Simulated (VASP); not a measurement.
# CdTe (F-43m) in VASP: elastic constants with PBEsol

Aim: the elastic constants of CdTe with PBEsol.

Program: VASP 6.6.1. These are calculated values, not measurements. Logs are shortened: lines on timing, memory, paths and dates and some standing lists are left out, and cuts for length are marked.

## Step 1: The cell of the first run

Symmetry: F-43m, No. 216, cubic system. Conventional cell: a = 6.359 Å, b = 6.359 Å, c = 6.359 Å, α = 90.00°, β = 90.00°, γ = 90.00°. Within 3.6 Å of Cd (site symmetry -43m) lie 4 Te at 2.75 Å. Within 3.6 Å of Te (site symmetry -43m) lie 4 Cd at 2.75 Å.

## Step 2: Elastic constants, PBEsol

INCAR reads:

```
SYSTEM = CdTe
  ALGO = Normal
  EDIFF = 1E-8
  ENCUT = 600
  GGA = PS
  IBRION = 6
  ISIF = 3
  ISMEAR = 0
  LASPH = .True.
  LCHARG = .False.
  LREAL = .False.
  LWAVE = .False.
  NBANDS = 16
  NELM = 80
  NFREE = 2
  NSW = 1
  POTIM = 0.015
  PREC = Accurate
  SIGMA = 0.01
```

KPOINTS reads:

```
k-points
0
Gamma
  8 8 8
  0 0 0
```

POSCAR reads:

```
CdTe
1.0
    0.0000000000      3.1796000000      3.1796000000
    3.1796000000      0.0000000000      3.1796000000
    3.1796000000      3.1796000000      0.0000000000
Cd Te
1 1
Direct
    0.0000000000      0.0000000000      0.0000000000
    0.2500000000      0.2500000000      0.2500000000
```

Potentials or basis: VASP PAW PBE potentials, release 64 (Cd, Te).

Command:

```bash
$ cat potpaw_PBE.64/Cd/POTCAR potpaw_PBE.64/Te/POTCAR > POTCAR
$ mpirun -np 1 vasp_std > vasp.out
```

OUTCAR:

```text
SYSTEM = CdTe
   EDIFF = 1E-8
   ENCUT = 600
   GGA = PS
   IBRION = 6
   ISIF = 3
   ISMEAR = 0
   LASPH = .True.
   LREAL = .False.
   NELM = 80
   NFREE = 2
   NSW = 1
   POTIM = 0.015
   PREC = Accurate

 ion  position               nearest neighbor table
   1  0.000  0.000  0.000-   2 2.75   2 2.75   2 2.75   2 2.75
   2  0.250  0.250  0.250-   1 2.75   1 2.75   1 2.75   1 2.75

  LATTYP: Found a face centered cubic cell.
 ALAT       =     6.3592000000

  Lattice vectors:

 A1 = (   0.0000000000,   3.1796000000,   3.1796000000)
 A2 = (   3.1796000000,   0.0000000000,   3.1796000000)
 A3 = (   3.1796000000,   3.1796000000,   0.0000000000)

Analysis of symmetry for initial positions (statically):
=====================================================================
 Subroutine PRICEL returns:
 Original cell was already a primitive cell.

 Routine SETGRP: Setting up the symmetry group for a
 face centered cubic supercell.

 Subroutine GETGRP returns: Found 24 space group operations
 (whereof 24 operations were pure point group operations)
 out of a pool of 48 trial point group operations.

The static configuration has the point symmetry T_d .

Analysis of symmetry for dynamics (positions and initial velocities):
=====================================================================
 Subroutine PRICEL returns:
 Original cell was already a primitive cell.

 Routine SETGRP: Setting up the symmetry group for a
 face centered cubic supercell.

 Subroutine GETGRP returns: Found 24 space group operations
 (whereof 24 operations were pure point group operations)
 out of a pool of 48 trial point group operations.

The dynamic configuration has the point symmetry T_d .

 Subroutine INISYM returns: Found 24 space group operations
 (whereof 24 operations are pure point group operations),
 and found     1 'primitive' translations

----------------------------------------------------------------------------------------

                                     Primitive cell

  volume of cell :      64.2906

  direct lattice vectors                    reciprocal lattice vectors
     0.000000000  3.179600000  3.179600000    -0.157252485  0.157252485  0.157252485
     3.179600000  0.000000000  3.179600000     0.157252485 -0.157252485  0.157252485
     3.179600000  3.179600000  0.000000000     0.157252485  0.157252485 -0.157252485

  length of vectors
     4.496633443  4.496633443  4.496633443     0.272369293  0.272369293  0.272369293

  position of ions in fractional coordinates (direct lattice)
     0.000000000  0.000000000  0.000000000
     0.250000000  0.250000000  0.250000000

  ion indices of the primitive-cell ions
   primitive index   ion index
                 1           1
                 2           2

----------------------------------------------------------------------------------------

 KPOINTS: k-points

Automatic generation of k-mesh.
 Grid dimensions read from file:
 generate k-points for:    8    8    8

 Generating k-lattice:

  Cartesian coordinates                     Fractional coordinates (reciprocal lattice)
    -0.019656561  0.019656561  0.019656561     0.125000000  0.000000000  0.000000000
     0.019656561 -0.019656561  0.019656561     0.000000000  0.125000000  0.000000000
     0.019656561  0.019656561 -0.019656561     0.000000000  0.000000000  0.125000000

  Length of vectors
     0.034046162  0.034046162  0.034046162

  Shift w.r.t. Gamma in fractional coordinates (k-lattice)
     0.000000000  0.000000000  0.000000000

 Subroutine IBZKPT returns following result:
 ===========================================

 Found     29 irreducible k-points:

 Following reciprocal coordinates:
            Coordinates               Weight
  0.000000  0.000000  0.000000      1.000000
  0.125000  0.000000  0.000000      8.000000
  0.250000  0.000000  0.000000      8.000000
  0.375000  0.000000  0.000000      8.000000
[... 43 lines left out ...]
   IBRION =      6    ionic relax: 0-MD 1-quasi-New 2-CG
   NFREE  =      2    steps in history (QN), initial steepest desc. (CG)
   ISIF   =      3    stress and relaxation
   ISYM   =      2    0-nonsym 1-usesym 2-fastsym
   POTIM  = 0.0150    time-step for ionic-motion
   TEBEG  =    0.0;   TEEND  =   0.0 temperature during run
   PSTRESS=    0.0 pullay stress
   NELECT =      18.0000    total number of electrons
   NUPDOWN=      -1.0000    fix difference up-down
   EMIN   =  10.00;   EMAX   =-10.00  energy-range for DOS
   EFERMI =   0.00;   METHOD = LEGACY
   ISMEAR =     0;   SIGMA  =   0.01  broadening in eV -4-tet -1-fermi 0-gaus
   EFERMI_NEDOS =   21; number of points for ismear=-14 and -15
   IALGO  =     38    algorithm
   IMIX   =      4    mixing-type and parameters
     AMIX     =   0.40;   BMIX     =  1.00
     AMIX_MAG =   1.60;   BMIX_MAG =  1.00
  volume/ion in A,a.u.               =      32.15       216.93
  Fermi-wavevector in a.u.,A,eV,Ry     =   1.070984  2.023867 15.605988  1.147008
  Thomas-Fermi vector in A             =   2.206711
   LORBIT       =      0    0 simple, 1 ext, 2 COOP (PROOUT), +10 PAW based schemes
   GGA     = PS    functional components
   LHFCALC =     F    Hartree Fock is set to
   AEXX    =    0.0000 exact exchange contribution
   IVDW    =     0    specifies the selected vdW correction
   LEPSILON=     F    determine dielectric tensor
   LRPA    =     F    only Hartree local field effects (RPA)
 finite differences with symmetry
 non-spin polarized calculation
 Gauss-broadening in eV      SIGMA  =   0.01
  energy-cutoff  :      600.00
  volume of cell :       64.29
 maximum number of plane-waves:      2180
   NGX = 17   NGY = 17   NGZ = 17

--------------------------------------- Ionic step        1  -------------------------------------------

 number of electron      18.0000002 magnetization

 Free energy of the ion-electron system (eV)
  ---------------------------------------------------
  ext. energy  EPLUGINS =         0.00000000
  ---------------------------------------------------
  free energy    TOTEN  =        -5.45033272 eV

  energy without entropy =       -5.45033272  energy(sigma->0) =       -5.45033272

------------------------ aborting loop because EDIFF is reached ----------------------------------------

  FORCE on cell =-STRESS in cart. coord.  units (eV):
  Direction    XX          YY          ZZ          XY          YZ          ZX
  --------------------------------------------------------------------------------------
  -------------------------------------------------------------------------------------
  Total        1.2309264      1.2309264      1.2309264     -0.0000000      0.0000000      0.0000000
  in kB       30.6757515     30.6757515     30.6757515     -0.0000000      0.0000000      0.0000000
  external PRESSURE =      30.6757515 kB  Pullay stress =       0.0000000 kB
[... 89 lines left out ...]
  FREE ENERGIE OF THE ION-ELECTRON SYSTEM (eV)
  ---------------------------------------------------
  free  energy   TOTEN  =        -5.4288818234 eV

  energy  without entropy=       -5.4288818234  energy(sigma->0) =       -5.42888182

[... ionic steps 4 to 14 ...]

--------------------------------------- Ionic step       15  -------------------------------------------

 number of electron      18.0000000 magnetization

------------------------ aborting loop because EDIFF is reached ----------------------------------------
[... 67 lines left out ...]
--------------------------------------- Ionic step       17  -------------------------------------------

 number of electron      18.0000002 magnetization

 Free energy of the ion-electron system (eV)
  ---------------------------------------------------
  ext. energy  EPLUGINS =         0.00000000
  ---------------------------------------------------
  free energy    TOTEN  =        -5.44971188 eV

  energy without entropy =       -5.44971188  energy(sigma->0) =       -5.44971188

 E-fermi :   2.8385     XC(G=0):  -9.0363

 val. band max:        2.7597532085   @ k =   0.0000   0.0000   0.0000
 cond. band min:       3.5816836574   @ k =   0.0000   0.0000   0.0000
 fundamental gap:      0.8219304489
 Fermi energy:         2.8384911609

 k-point     1 :       0.0000    0.0000    0.0000
  band No.  band energies     occupation
      1      -8.8102      2.00000
      2      -5.7350      2.00000
      3      -5.7270      2.00000
      4      -5.7190      2.00000
      5      -5.4169      2.00000
      6      -5.4168      2.00000
[... 433 lines left out ...]
      3      -5.6022      2.00000
      4      -5.4389      2.00000
      5      -5.4119      2.00000
      6      -4.9139      2.00000
[... 8 lines left out ...]
     15      12.8332      0.00000
     16      13.4612      0.00000

 [... further k-points ...]
[... 5 lines left out ...]
  --------------------------------------------------------------------------------------
  -------------------------------------------------------------------------------------
  Total        1.2321826      1.2343516      1.2343516      0.0000000      0.1219990      0.0000000
  in kB       30.7070576     30.7611098     30.7611098      0.0000000      3.0403214      0.0000000
  external PRESSURE =      30.7430924 kB  Pullay stress =       0.0000000 kB
[... 17 lines left out ...]
  FREE ENERGIE OF THE ION-ELECTRON SYSTEM (eV)
  ---------------------------------------------------
  free  energy   TOTEN  =        -5.4497118792 eV

  energy  without entropy=       -5.4497118792  energy(sigma->0) =       -5.44971188

 INTERNAL STRAIN TENSORS FROM STRAINED CELLS
 ============================================

 INTERNAL STRAIN TENSOR FOR ION    1 for displacements in x,y,z  (eV/Angst):
          X           Y           Z          XY          YZ          ZX
  --------------------------------------------------------------------------------
  x    -0.00000    -0.00000    -0.00000    -0.00000     8.09765     0.00000
  y    -0.00000    -0.00000    -0.00000     0.00000     0.00000     8.09771
  z    -0.00000    -0.00000    -0.00000     8.09791     0.00000     0.00000

 INTERNAL STRAIN TENSORS FROM DISPLACED ATOMS
 ============================================

 INTERNAL STRAIN TENSOR FOR ION    1 for displacements in x,y,z  (eV/Angst):
          X           Y           Z          XY          YZ          ZX
  --------------------------------------------------------------------------------
  x     0.00000    -0.00000    -0.00000     0.00000     8.13249     0.00000
  y    -0.00000     0.00000    -0.00000     0.00000     0.00000     8.13249
  z    -0.00000    -0.00000     0.00000     8.13249     0.00000     0.00000

 INTERNAL STRAIN TENSOR FOR ION    2 for displacements in x,y,z  (eV/Angst):
          X           Y           Z          XY          YZ          ZX
  --------------------------------------------------------------------------------
  x     0.00000     0.00000     0.00000     0.00000    -8.15590     0.00000
  y     0.00000    -0.00000     0.00000     0.00000     0.00000    -8.15590
  z     0.00000     0.00000     0.00000    -8.15590     0.00000     0.00000

 Eigenvectors and eigenvalues of the dynamical matrix
 ----------------------------------------------------

   1 f  =    4.751899 THz    29.857060 2PiTHz  158.506280 cm-1    19.652265 meV
             X         Y         Z           dx          dy          dz
      0.000000  0.000000  0.000000     0.000000    0.729311    0.000000
      1.589800  1.589800  1.589800     0.000000   -0.684183    0.000000
[... 21 lines left out ...]
   6 f/i=    0.001199 THz     0.007537 2PiTHz    0.040010 cm-1     0.004961 meV
             X         Y         Z           dx          dy          dz
      0.000000  0.000000  0.000000     0.000000    0.000000   -0.684183
      1.589800  1.589800  1.589800     0.000000    0.000000   -0.729311

--------------------------------------------------------------------------------------------------------

 ELASTIC MODULI CONTR FROM IONIC RELAXATION (kBar)
 Direction    XX          YY          ZZ          XY          YZ          ZX
 --------------------------------------------------------------------------------
 XX          -0.0000     -0.0000     -0.0000      0.0000      0.0000      0.0000
 YY          -0.0000     -0.0000     -0.0000      0.0000      0.0000     -0.0000
 ZZ          -0.0000     -0.0000     -0.0000      0.0000      0.0000      0.0000
 XY           0.0000      0.0000      0.0000   -299.3722      0.0000      0.0000
 YZ           0.0000      0.0000      0.0000      0.0000   -299.3722      0.0000
 ZX           0.0000     -0.0000      0.0000      0.0000      0.0000   -299.3722
 --------------------------------------------------------------------------------

 TOTAL ELASTIC MODULI (kBar)
 Direction    XX          YY          ZZ          XY          YZ          ZX
 --------------------------------------------------------------------------------
 XX         621.9798    477.4058    477.4058      0.0000      0.0000      0.0000
 YY         477.4058    621.9798    477.4058      0.0000      0.0000     -0.0000
 ZZ         477.4058    477.4058    621.9798      0.0000      0.0000      0.0000
 XY           0.0000      0.0000      0.0000    184.1894      0.0000      0.0000
 YZ           0.0000      0.0000      0.0000      0.0000    184.1894      0.0000
 ZX           0.0000     -0.0000      0.0000      0.0000      0.0000    184.1894
 --------------------------------------------------------------------------------
```

Run time: 8 min. Hardware: 1 thread of Intel Xeon 6975P-C (Granite Rapids), shared host; peak memory 0.44 GiB.

Results:

```
Elastic constants C11, C12, C44                         : 65, 51, 18 GPa
Voigt bulk modulus                                      : 56 GPa
Highest phonon frequency at Γ, LO-TO splitting left out : 159 cm⁻¹
```

Phonon frequencies in cm⁻¹ (negative: imaginary):
```tsv
q point	frequencies
(0.000, 0.000, 0.000)	0 0 0 159 159 159
```

Elastic tensor in Voigt notation (GPa, in the Cartesian axes of the cell as first typed):
```
65 51 51  0  0  0
51 65 51  0  0  0
51 51 65  0  0  0
 0  0  0 18  0  0
 0  0  0  0 18  0
 0  0  0  0  0 18
```

Clamped-ion elastic tensor (GPa):
```
65 51 51  0  0  0
51 65 51  0  0  0
51 51 65  0  0  0
 0  0  0 48  0  0
 0  0  0  0 48  0
 0  0  0  0  0 48
```

On the elastic constants: the cell is under a pressure of 3.1 GPa, the mean of the first three numbers on OUTCAR's first "in kB" line. VASP's IBRION = 6 tables leave the pressure out of the nine constants of the upper-left block (C11, C12, …, C33). This is a convention, and it matters only for a stressed cell: the moduli and the test of stability need the slopes of stress against strain, which include it. So 3.1 GPa was added to those nine, and the others, such as C44, are unchanged. That makes C11 65 GPa in place of 62, and the Voigt bulk modulus 56 GPa in place of 53. The table in the OUTCAR excerpt is as VASP printed it.

Caveat: the cell is under stress, which shifts elastic constants; the PAW data sets were made with another functional, which shifts forces and pressure a little; spin-orbit coupling is left out, which moves the levels of the heavy elements.
